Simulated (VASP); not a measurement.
# SiGe in VASP: further runs

Runs on SiGe. Level: PBE+D3(BJ). Tasks: single point.

Everything below comes from runs of VASP 6.6.1. Logs are shortened: lines on timing, memory, paths and dates and some standing lists are left out, and cuts for length are marked.

## Step 1: The cell of the first run

The cell holds a slab with vacuum, 8 atoms: a = 7.841 Å, b = 7.841 Å, c = 16.088 Å, α = 90.00°, β = 90.00°, γ = 120.00°.

## Step 2: Single point, PBE+D3(BJ)

File INCAR:

```
  PREC = Accurate
  ENCUT = 410
  EDIFF = 1E-6
  ISMEAR = 0
  SIGMA = 0.1
  LREAL = False
  LASPH = True
  NELM = 120
  ALGO = Normal
  ISIF = 2
  LWAVE = False
  LCHARG = False
  LDIPOL = True
  IDIPOL = 3
  DIPOL = 0.5 0.5 0.267
  GGA = PE
  IVDW = 12
  NBANDS = 46
  GGA_COMPAT = False
  NELMDL = -8
```

File KPOINTS:

```
regular mesh
0
Gamma
  6 6 1
```

File POSCAR:

```
SiGe
1.0
    7.8413033376     -0.0000000001      0.0000000000
   -3.9206516688      6.7907678892      0.0000000000
    0.0000000000      0.0000000000     16.0880094426
Si Ge
4 4
Direct
    0.1666666667      0.3333333333      0.2851819213
    0.1666666667      0.8333333333      0.2851819213
    0.6666666667      0.3333333333      0.2851819213
    0.6666666667      0.8333333333      0.2851819213
    0.3333333333      0.1666666667      0.2486323752
    0.3333333333      0.6666666667      0.2486323752
    0.8333333333      0.1666666667      0.2486323752
    0.8333333333      0.6666666667      0.2486323752
```

Potentials or basis: VASP PAW PBE potentials, release 64 (Si, Ge_d).

Launch:

```bash
$ cat potpaw_PBE.64/Si/POTCAR potpaw_PBE.64/Ge_d/POTCAR > POTCAR
$ mpirun -np 1 vasp_std > vasp.out
```

OUTCAR:

```text
PREC = Accurate
   ENCUT = 410
   EDIFF = 1E-6
   ISMEAR = 0
   LREAL = False
   LASPH = True
   NELM = 120
   ISIF = 2
   GGA = PE
   IVDW = 12
   NELMDL = -8
 IVDW          = 12

 ion  position               nearest neighbor table
   1  0.167  0.333  0.285-   5 2.34   7 2.34   6 2.34
   2  0.167  0.833  0.285-   6 2.34   8 2.34   5 2.34
   3  0.667  0.333  0.285-   7 2.34   5 2.34   8 2.34
   4  0.667  0.833  0.285-   8 2.34   6 2.34   7 2.34
   5  0.333  0.167  0.249-   1 2.34   3 2.34   2 2.34
   6  0.333  0.667  0.249-   2 2.34   4 2.34   1 2.34
   7  0.833  0.167  0.249-   3 2.34   1 2.34   4 2.34
   8  0.833  0.667  0.249-   4 2.34   2 2.34   3 2.34
[... 7 lines left out ...]
 A1 = (   7.8413033376,  -0.0000000001,   0.0000000000)
 A2 = (  -3.9206516688,   6.7907678892,   0.0000000000)
 A3 = (   0.0000000000,   0.0000000000,  16.0880094426)

Analysis of symmetry for initial positions (statically):
=====================================================================
 Subroutine PRICEL returns following result:

  LATTYP: Found a hexagonal cell.
 ALAT       =     3.9206516688
 C/A-ratio  =     4.1034018836

  Lattice vectors:

 A1 = (   3.9206516688,  -0.0000000001,   0.0000000000)
 A2 = (  -1.9603258344,   3.3953839446,   0.0000000000)
 A3 = (   0.0000000000,   0.0000000000,  16.0880094426)

   4 primitive cells build up your supercell.

 Routine SETGRP: Setting up the symmetry group for a
 hexagonal supercell.

 Subroutine GETGRP returns: Found  6 space group operations
 (whereof  6 operations were pure point group operations)
 out of a pool of 24 trial point group operations.

The static configuration has the point symmetry C_3v.

Analysis of symmetry for dynamics (positions and initial velocities):
=====================================================================
 Subroutine PRICEL returns following result:

  LATTYP: Found a hexagonal cell.
 ALAT       =     3.9206516688
 C/A-ratio  =     4.1034018836

  Lattice vectors:

 A1 = (   3.9206516688,  -0.0000000001,   0.0000000000)
 A2 = (  -1.9603258344,   3.3953839446,   0.0000000000)
 A3 = (   0.0000000000,   0.0000000000,  16.0880094426)

   4 primitive cells build up your supercell.

 Routine SETGRP: Setting up the symmetry group for a
 hexagonal supercell.

 Subroutine GETGRP returns: Found  6 space group operations
[... 91 lines left out ...]
   ISIF   =      2    stress and relaxation
   ISYM   =      2    0-nonsym 1-usesym 2-fastsym
   POTIM  = 0.5000    time-step for ionic-motion
   TEBEG  =    0.0;   TEEND  =   0.0 temperature during run
   PSTRESS=    0.0 pullay stress
   NELECT =      72.0000    total number of electrons
   NUPDOWN=      -1.0000    fix difference up-down
   EMIN   =  10.00;   EMAX   =-10.00  energy-range for DOS
   EFERMI =   0.00;   METHOD = LEGACY
   ISMEAR =     0;   SIGMA  =   0.10  broadening in eV -4-tet -1-fermi 0-gaus
   EFERMI_NEDOS =   21; number of points for ismear=-14 and -15
   IALGO  =     38    algorithm
   IMIX   =      4    mixing-type and parameters
     AMIX     =   0.40;   BMIX     =  1.00
     AMIX_MAG =   1.60;   BMIX_MAG =  1.00
  volume/ion in A,a.u.               =     107.08       722.63
  Fermi-wavevector in a.u.,A,eV,Ry     =   0.717105  1.355131  6.996647  0.514239
  Thomas-Fermi vector in A             =   1.805698
   LORBIT       =      0    0 simple, 1 ext, 2 COOP (PROOUT), +10 PAW based schemes
   GGA     = PE    functional components
   LHFCALC =     F    Hartree Fock is set to
   AEXX    =    0.0000 exact exchange contribution
   IVDW    =    12    specifies the selected vdW correction
   LEPSILON=     F    determine dielectric tensor
   LRPA    =     F    only Hartree local field effects (RPA)
 non-spin polarized calculation
 Gauss-broadening in eV      SIGMA  =   0.10
  energy-cutoff  :      410.00
  volume of cell :      856.66
 maximum number of plane-waves:     16182
 NGX is ok and might be reduce to    54
   NGX = 25   NGY = 25   NGZ = 53

 number of electron      71.9999917 magnetization

 dipolmoment           0.000000      0.000000      0.029735 electrons x Angstroem

 Free energy of the ion-electron system (eV)
  ---------------------------------------------------
  ext. energy  EPLUGINS =         0.00000000
  ---------------------------------------------------
  free energy    TOTEN  =       -35.06948740 eV

  energy without entropy =      -35.06322293  energy(sigma->0) =      -35.06635517

 E-fermi :  -2.5652     XC(G=0):  -2.7700

 val. band max:       -2.5678073014   @ k =   0.3333   0.3333   0.0000
 cond. band min:      -2.5625661090   @ k =   0.3333   0.3333   0.0000
 fundamental gap:      0.0052411924
 Fermi energy:        -2.5651867052

 k-point     1 :       0.0000    0.0000    0.0000
  band No.  band energies     occupation
      1     -26.9626      2.00000
      2     -26.9563      2.00000
      3     -26.9563      2.00000
      4     -26.9563      2.00000
      5     -26.9347      2.00000
      6     -26.9347      2.00000
[... 332 lines left out ...]
     45       1.2504      0.00000
     46       1.2504      0.00000

------------------------ aborting loop because EDIFF is reached ----------------------------------------

 vacuum level on the upper side and lower side of the slab       (xc-potential included)        -0.023        -0.065

 Edisp (eV)   -1.38222

 E8    (eV) :    -0.6360

  FORCE on cell =-STRESS in cart. coord.  units (eV):
  Direction    XX          YY          ZZ          XY          YZ          ZX
  --------------------------------------------------------------------------------------
  -------------------------------------------------------------------------------------
  Total      -0.33455    -0.33455    -0.26824     0.00000     0.00000    -0.00000
  in kB      -0.62569    -0.62569    -0.50168     0.00000     0.00000    -0.00000
  external pressure =       -0.58 kB  Pullay stress =        0.00 kB

 VOLUME and BASIS-vectors are now :
 -----------------------------------------------------------------------------
  energy-cutoff  :      410.00
  volume of cell :      856.66
      direct lattice vectors                 reciprocal lattice vectors
     7.841303338 -0.000000000  0.000000000     0.127529820  0.073629376  0.000000000
    -3.920651669  6.790767889  0.000000000     0.000000000  0.147258751  0.000000000
     0.000000000  0.000000000 16.088009443     0.000000000  0.000000000  0.062158094

 POSITION                                       TOTAL-FORCE (eV/Angst)
 -----------------------------------------------------------------------------------
      0.00000      2.26359      4.58801         0.000000      0.000000     -0.008240
     -1.96033      5.65897      4.58801        -0.000000     -0.000000     -0.008240
      3.92065      2.26359      4.58801         0.000000      0.000000     -0.008240
      1.96033      5.65897      4.58801         0.000000     -0.000000     -0.008240
      1.96033      1.13179      4.00000         0.000000     -0.000000      0.008240
     -0.00000      4.52718      4.00000        -0.000000      0.000000      0.008240
      5.88098      1.13179      4.00000         0.000000     -0.000000      0.008240
      3.92065      4.52718      4.00000        -0.000000     -0.000000      0.008240
 -----------------------------------------------------------------------------------
    total drift:                               -0.000000     -0.000002      0.006488

  FREE ENERGIE OF THE ION-ELECTRON SYSTEM (eV)
  ---------------------------------------------------
  free  energy   TOTEN  =       -36.4517117468 eV

  energy  without entropy=      -36.4454472773  energy(sigma->0) =      -36.44857951

 vacuum level on the upper side and lower side of the slab         1.956         1.902
```

OSZICAR:

```text
N       E                     dE             d eps       ncg     rms          rms(c)
DAV:   1     0.469080547319E+03    0.46908E+03   -0.29761E+04   788   0.136E+03
DAV:   2     0.226097007974E+02   -0.44647E+03   -0.43575E+03   852   0.295E+02
DAV:   3    -0.336784364522E+02   -0.56288E+02   -0.55977E+02   912   0.132E+02
[... 17 lines left out ...]
DAV:  21    -0.350694366642E+02   -0.13951E-03   -0.12732E-05   538   0.620E-03    0.157E-03
DAV:  22    -0.350694680944E+02   -0.31430E-04   -0.16969E-06   572   0.340E-03    0.667E-04
DAV:  23    -0.350694848975E+02   -0.16803E-04   -0.12635E-06   524   0.197E-03    0.263E-04
DAV:  24    -0.350694866387E+02   -0.17411E-05   -0.68422E-08   488   0.916E-04    0.761E-05
DAV:  25    -0.350694874035E+02   -0.76484E-06   -0.44263E-08   436   0.644E-04
   1 F= -.36451712E+02 E0= -.36448580E+02  d E =-.626447E-02
```

stdout:

```text
POSCAR found type information on POSCAR SiGe
 POSCAR found :  2 types and       8 ions
 scaLAPACK will be used
 LDA part: xc-table for (Slater+PW92), standard interpolation
 POSCAR, INCAR and KPOINTS ok, starting setup
 FFT: planning ... GRIDC
 FFT: planning ... GRID_SOFT
 FFT: planning ... GRID
 WAVECAR not read
 entering main loop
```

Run time: 5.2 min. Hardware: 1 thread of Intel Xeon Platinum 8488C (Sapphire Rapids), shared host; peak memory 0.73 GiB.

What came out:

```
Free energy                : -36.4517 eV
Largest force              : 0.008 eV/Å
Dispersion energy per atom : -0.173 eV
```

Forces in eV/Å, atoms in the order of the input:
```
Si   0.000  0.000 -0.008
Si   0.000  0.000 -0.008
Si   0.000  0.000 -0.008
Si   0.000  0.000 -0.008
Ge   0.000  0.000  0.008
Ge   0.000  0.000  0.008
Ge   0.000  0.000  0.008
Ge   0.000  0.000  0.008
```

Levels at points of the mesh, in eV from the Fermi level:
| k point | band 32 | band 33 | band 34 | band 35 | band 36 | band 37 | band 38 | band 39 | band 40 | band 41 |
| --- | --- | --- | --- | --- | --- | --- | --- | --- | --- | --- |
| (0.00, 0.00, 0.00) | -1.09 | -1.09 | -1.09 | -0.80 | -0.80 | 0.66 | 0.66 | 0.66 | 1.28 | 1.45 |
| (0.50, 0.00, 0.00) | -2.32 | -1.71 | -1.71 | -1.10 | -1.10 | 1.09 | 1.09 | 1.83 | 1.83 | 2.50 |

## Step 3: Single point, PBE+D3(BJ)

File INCAR:

```
PREC = Accurate
ENCUT = 410
EDIFF = 1E-6
ISMEAR = 0
SIGMA = 0.1
LREAL = F
LASPH = T
NELM = 120
ALGO = Normal
ISIF = 2
LWAVE = F
LCHARG = F
LDIPOL = T
IDIPOL = 3
DIPOL = 0.5 0.5 0.250
GGA = PE
IVDW = 12
NBANDS = 16
GGA_COMPAT = F
NELMDL = -8
```

File KPOINTS:

```
regular mesh
0
Gamma
  9 9 1
```

File POSCAR:

```
SiGe
1.0
    3.9206516688      0.0000000000      0.0000000000
   -1.9603258344      3.3953839446      0.0000000000
    0.0000000000      0.0000000000     17.1880094426
Si Ge
1 1
Direct
    0.3333333333      0.6666666667      0.2669308193
    0.6666666667      0.3333333333      0.2327203748
```

Potentials or basis: VASP PAW PBE potentials, release 64 (Si, Ge_d).

Launch:

```bash
$ cat potpaw_PBE.64/Si/POTCAR potpaw_PBE.64/Ge_d/POTCAR > POTCAR
$ mpirun -np 1 vasp_std > vasp.out
```

It took 59 s on 1 thread of Intel Xeon Platinum 8375C at 2.90GHz (Ice Lake), shared host; peak memory 0.3 GiB.

The run converged. Its results:

* Free energy: -9.1087 eV
* Largest force: 0.006 eV/Å
* Dispersion energy per atom: -0.173 eV

Forces on the atoms (eV/Å):
```
Si   0.000  0.000 -0.006
Ge   0.000  0.000  0.006
```

Levels at points of the mesh, in eV from the Fermi level:
```tsv
k point	band 5	band 6	band 7	band 8	band 9	band 10	band 11	band 12	band 13	band 14
(0.00, 0.00, 0.00)	-24.32	-11.30	-3.29	-0.80	-0.80	1.28	2.41	3.53	3.53	4.35
```
